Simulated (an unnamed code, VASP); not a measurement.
# One calculation of RbAgBr2, two programs

```
Rb Ag Br
1.0
     2.29436    1.32465    7.52063
    -2.29436    1.32465    7.52063
     0.00000   -2.64930    7.52063
Rb Ag Br
1 1 2
Direct
  0.00000 0.00000 0.00000
  0.50000 0.50000 0.50000
  0.23340 0.23340 0.23340
  0.76660 0.76660 0.76660
```

Alike in both runs: task single point; functional PBE; k mesh 6 × 6 × 6; no spin polarisation.

|  | VASP | unnamed code |
| --- | --- | --- |
| version | VASP 6.6.1 | unnamed code |
| potentials or method | VASP PAW PBE potentials, release 64 (Rb_sv, Ag, Br) | plane waves, PAW |
| plane-wave cutoff (eV) | 520 | 420 |
| occupations | gaussian, width 0.01 eV | fixed |
| valence electrons in the cell | 34 | 42 |

The unnamed code gave:

```
gap on the k mesh at the Fermi level (eV) : 2.13
pressure (GPa)                            : -1.1
rms of the force components (eV/Å)        : 0.010
```

**Question.** Estimate VASP's values.

**Answer.** gap on the k mesh at the Fermi level (eV): 2.13; pressure (GPa): -1.1; rms of the force components (eV/Å): 0.012.

Atom by atom the forces differ by 0.002 eV/Å (rms over components). VASP's potentials hold 34 valence electrons a cell and the unnamed code's 42, so a difference there can come from the potentials and not from the codes.

Cost of the runs:

|  | VASP | unnamed code |
| --- | --- | --- |
| wall time | not given | 3.3 s |
| run on | 1 core | 2 threads |
| processor | virtual AMD Turin | Arm Neoverse V1 |
| launch command | `mpirun -np 1 vasp_std > vasp.out` | `dft run input.yaml --threads 2 --pin off --max-ram 2764MiB --backend cpu --events-out ev --progress --plain --runs-dir out` |

Each run was timed once on a shared host, so it is rough. A time includes anything else that the run computed. The unnamed code was a development build. These times show the scale of the cost.
